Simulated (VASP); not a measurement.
Input of a VASP 6.6.1 run:

File INCAR:

```
ALGO = Normal
EDIFF = 1E-6
ENCUT = 500
GGA = PE
GGA_COMPAT = False
ISIF = 2
ISMEAR = 0
LASPH = True
LCHARG = False
LMAXMIX = 6
LREAL = False
LWAVE = False
NBANDS = 44
NELM = 200
PREC = Accurate
SIGMA = 0.1
```

The input KPOINTS:

```
k-points
0
Gamma
  4 4 4
```

Contents of POSCAR:

```
Sm3H
1.0
    6.0791191860      0.0000000000      0.0000000000
    0.0000000000      6.0791191860      0.0000000000
    0.0000000000      0.0000000000      6.0791191860
Sm H
6 2
Direct
    0.2500000000      0.0000000000      0.5000000000
    0.7500000000      0.0000000000      0.5000000000
    0.0000000000      0.5000000000      0.2500000000
    0.0000000000      0.5000000000      0.7500000000
    0.5000000000      0.7500000000      0.0000000000
    0.5000000000      0.2500000000      0.0000000000
    0.0000000000      0.0000000000      0.0000000000
    0.5000000000      0.5000000000      0.5000000000
```

Potentials or basis: VASP PAW PBE potentials, release 64 (Sm_3, H), 4f in core.

Launch:

```sh
$ cat potpaw_PBE.64/Sm_3/POTCAR potpaw_PBE.64/H/POTCAR > POTCAR
$ mpirun -np 1 vasp_std > vasp.out
```

Q: What does it give for the pressure?

A: 0.3 GPa.

Q: Estimate the band gap on the k mesh.

A: Zero (bands 34 and 35 overlap by 0.44 eV).

Caveat: spin-orbit coupling is left out, which moves the levels of the heavy elements; the 4f electrons are frozen in the core, so they carry no moment and show no levels. Spin polarisation is off, so any magnetic state and its effect on volume and gap are missing.

The PBE single point behind this (8 atoms in its input) took 70 s (wall time) on one MPI rank of Intel Xeon 6975P-C (Granite Rapids). The host was shared, so the time is rough.
